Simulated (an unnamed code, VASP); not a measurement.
# Rb2NaAl2F8: VASP beside the unnamed code

```
CELL_PARAMETERS angstrom
-3.64662 -3.64662 0.00000
3.64662 -3.64662 0.00000
0.00000 0.00000 6.27332
ATOMIC_POSITIONS crystal
Rb 0.49110 0.49101 0.99425
Rb 0.99956 0.99947 0.14636
Al 0.97973 0.48116 0.50552
Al 0.48128 0.97963 0.50554
F 0.01235 0.42800 0.78367
F 0.95329 0.50245 0.22500
F 0.20817 0.75004 0.49535
F 0.25892 0.25878 0.46215
F 0.42821 0.01227 0.78365
F 0.50254 0.95317 0.22504
F 0.75012 0.20803 0.49534
F 0.69802 0.69794 0.53818
Na 0.99148 0.99135 0.72631
```

Alike in both runs: functional PBE; k mesh 2 × 2 × 2; occupations gaussian, width 0.05 eV; collinear spin.

The unnamed code relaxed the structure, and its values are those at the end. VASP's run is a single point on that final structure, the one shown.

|  | VASP | unnamed code |
| --- | --- | --- |
| version | VASP 6.6.1 | unnamed code |
| potentials or method | VASP PAW PBE potentials, release 64 (Rb_sv, Al, F, Na_pv), cutoff 520 eV | scalar-relativistic, plane waves, PAW |
| valence electrons in the cell | 87 | 89 |

VASP gave:

- rms of the force components (eV/Å): 0.027
- net moment per atom (μB): 0.00

Problem. What did the unnamed code give for the same quantities?

Solution. rms of the force components (eV/Å): 0.009; net moment per atom (μB): 0.00.

VASP's potentials hold 87 valence electrons a cell and the unnamed code's 89, so a difference there can come from the potentials and not from the codes. The unnamed code's warnings: filled band counts differ across k points, seeded moment not kept.

The k mesh is coarse, so the values compare programs but aren't converged.

Time and hardware:

|  | VASP | unnamed code |
| --- | --- | --- |
| wall time | not given | 235 s |
| run on | 1 core | 1 thread |
| processor | Intel Xeon 8259CL | Arm Neoverse V1 |
| launch command | `mpirun -np 1 vasp_std > vasp.out` | `dft run input.yaml --threads 1 --pin off --max-ram 3072MiB --backend cpu --events-out ev --progress --plain --runs-dir out` |

Each run was timed once on a shared host, so it is rough. The unnamed code's time covers its whole relaxation, of 24 steps. The unnamed code was a development build. These times show the scale of the cost.
